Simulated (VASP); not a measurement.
Set up this calculation in VASP 6.6.1, as the native input.

```yaml
Task: single point
Functional: PBE
Potentials_or_basis: VASP PAW PBE potentials, release 64 (Ti_sv, Te)
Cutoff: 500 eV
k_mesh: 5 × 5 × 5
Occupations: gaussian, width 0.05 eV
Spin: collinear spin
Starting_moments: "[-1.04, 0.0] μB"
Hubbard_terms: Ti d U = 6.0 eV
Dipole_correction: no
Further_INCAR_settings: ALGO = Normal; EDIFF = 1e-06; NBANDS = 20
```

The structure of TiTe lies in POSCAR:

```
TiTe
1.0
    0.0000000000      3.3105989600      3.3105989600
    3.3105989600      0.0000000000      3.3105989600
    3.3105989600      3.3105989600      0.0000000000
Ti Te
1 1
Direct
    0.0000000000      0.0000000000      0.0000000000
    0.2500000000      0.2500000000      0.2500000000
```

These files were run (other wordings do the same):

INCAR

```
PREC = Accurate
ENCUT = 500
EDIFF = 1E-6
ISMEAR = 0
SIGMA = 0.05
LREAL = False
LASPH = True
NELM = 200
ALGO = Normal
ISIF = 2
LWAVE = False
LCHARG = False
ISPIN = 2
MAGMOM = -1.04 0
LORBIT = 11
LMAXMIX = 4
LDAU = True
LDAUTYPE = 2
LDAUL = 2 -1
LDAUU = 6 0
LDAUJ = 0 0
LDAUPRINT = 1
GGA = PE
NBANDS = 20
GGA_COMPAT = False
```

KPOINTS

```
Automatic mesh
0
Gamma
  5 5 5
```

Potentials or basis: VASP PAW PBE potentials, release 64 (Ti_sv, Te).

Launch:

```sh
$ cat potpaw_PBE.64/Ti_sv/POTCAR potpaw_PBE.64/Te/POTCAR > POTCAR
$ mpirun -np 1 vasp_std > vasp.out
```

It gave:

```yaml
Pressure: 2.5 GPa
Band_gap_on_the_k_mesh: 2.32 eV (least direct gap 2.50 eV)
Net_moment: -2.00 μB per cell
Site_moments: Ti -1.74; Te +0.04 μB
Valence_electrons_inside_the_program's_atomic_spheres: Ti 10.11; Te 3.53
```

Caveat: spin-orbit coupling is left out, which moves the levels of the heavy elements; an odd mesh through Γ misses points on the zone boundary, where band edges can lie; the U is typed as a test and isn't derived for this compound.

Wall time 58 s on 1 thread of Intel Xeon 8481C (shared host), peak memory 0.24 GiB.
